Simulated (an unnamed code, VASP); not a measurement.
One calculation of YHg, two programs

```xyz
2
Lattice="2.7308 0.0000 0.0000 0.0000 2.7308 0.0000 0.0000 0.0000 2.7308" Properties=species:S:1:pos:R:3 pbc="T T T"
Y     1.3654    1.3654    1.3654
Hg    0.0000    0.0000    0.0000
```

Alike in both runs: task electric field gradients; functional r2SCAN; k mesh 10 × 10 × 10; occupations fermi-dirac, width 0.05 eV; no spin polarisation.

|  | VASP | unnamed code |
| --- | --- | --- |
| version | VASP 6.6.1 | unnamed code |
| potentials or method | VASP PAW PBE potentials, release 64 (Y_sv, Hg), cutoff 440 eV | all-electron PAW with datasets made for the crystal, scalar-relativistic |

The unnamed code gave:

| Property | Result |
| --- | --- |
| pressure (GPa) | 450.6 |

Problem. Which values does VASP return?

Solution. Pressure (GPa): 473.6.

VASP's potentials were made for PBE, not for r2SCAN. Both programs put the cell under a high pressure, so it lies far from rest at this level. The unnamed code ran all-electron here, and VASP with PAW potentials.

Spin-orbit coupling is off throughout.

Run times:

- unnamed code: 15 s of wall time on 1 thread of an Arm Neoverse V2, started by `dft run input.yaml --threads 1 --pin off --max-ram 2048MiB --backend cpu --events-out ev --progress --plain --runs-dir out`.

Each run was timed once on a host shared with other jobs, which can slow it. A run may also have computed things that aren't shown. The unnamed code was a development build.
